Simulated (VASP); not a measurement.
## MgSi10N16 (a cell with a defect): single point with PBE

System: MgSi10N16 (a cell with a defect).

```
Si Mg N
1.0
     7.66339    0.00000    0.00000
    -3.83169    6.63669    0.00000
     0.00000    0.00000    5.85228
Si Mg N
10 1 16
Direct
  0.20662 0.83227 0.38232
  0.82085 0.58099 0.12542
  0.18566 0.41723 0.37709
  0.57106 0.72452 0.37502
  0.77510 0.15473 0.12545
  0.20664 0.83230 0.86855
  0.80616 0.57007 0.62544
  0.18568 0.41723 0.87390
  0.57106 0.72454 0.87589
  0.76313 0.15855 0.62546
  0.41215 0.23623 0.12557
  0.32008 0.68098 0.37544
  0.69900 0.32652 0.12536
  0.95078 0.64786 0.37837
  0.24506 0.94484 0.12544
  0.69679 0.72175 0.12545
  0.40910 0.42059 0.36417
  0.04567 0.30249 0.12549
  0.69716 0.01499 0.37562
  0.32007 0.68098 0.87544
  0.66978 0.31733 0.62537
  0.95079 0.64788 0.87249
  0.25203 0.95306 0.62543
  0.68740 0.71498 0.62546
  0.40913 0.42061 0.88692
  0.04060 0.31302 0.62549
  0.69713 0.01499 0.87530
```

```json
{
  "Program": "VASP 6.6.1",
  "Task": "single point",
  "Functional": "PBE",
  "Potentials or basis": "VASP PAW PBE potentials, release 64 (Si, Mg, N)",
  "Cutoff": "520 eV",
  "k mesh": "1 × 1 × 1",
  "Occupations": "fermi-dirac, width 0.01 eV",
  "Spin": "no spin polarisation"
}
```

```json
{"Largest force": "0.032 eV/Å"}
```

Forces in eV/Å, atoms in the order of the input:
```
Si  -0.002 -0.013 -0.006
Si  -0.007  0.012  0.000
Si  -0.020 -0.012 -0.005
Si   0.010  0.013  0.001
Si  -0.004 -0.009  0.001
Si  -0.002 -0.015  0.006
Si  -0.006  0.032  0.000
Si  -0.021 -0.012  0.004
Si   0.011  0.012  0.001
Si   0.004 -0.025  0.000
Mg  -0.006  0.012  0.000
N   -0.020  0.014 -0.001
N    0.028  0.002  0.003
N    0.006  0.011  0.002
N    0.006 -0.022  0.000
N    0.002 -0.022  0.000
N    0.015 -0.008  0.000
N   -0.008  0.008  0.000
N    0.005  0.012 -0.006
N   -0.020  0.014  0.002
N    0.000  0.001  0.003
N    0.007  0.012 -0.002
N    0.002 -0.006  0.000
N    0.003 -0.018  0.000
N    0.013 -0.009 -0.006
N   -0.002  0.005  0.001
N    0.006  0.011  0.003
```

Levels at points of the mesh, in eV from the Fermi level:
| k point | band 59 | band 60 | band 61 | band 62 | band 63 | band 64 | band 65 | band 66 | band 67 | band 68 |
| --- | --- | --- | --- | --- | --- | --- | --- | --- | --- | --- |
| (0.00, 0.00, 0.00) | -0.92 | -0.83 | -0.61 | -0.23 | -0.17 | 0.17 | 3.43 | 3.89 | 3.96 | 4.14 |

Run time: 56 s on 1 thread of Intel(R) Xeon(R) 6975P-C (Granite Rapids), on a shared host, peak memory 0.38 GiB.

Caveat: the k points lie up to 1.07 Å⁻¹ apart; the cell carries a net charge on a neutralising background, which shifts energy and pressure; the cell is charged against a uniform background, so pressure and absolute levels hang on convention.
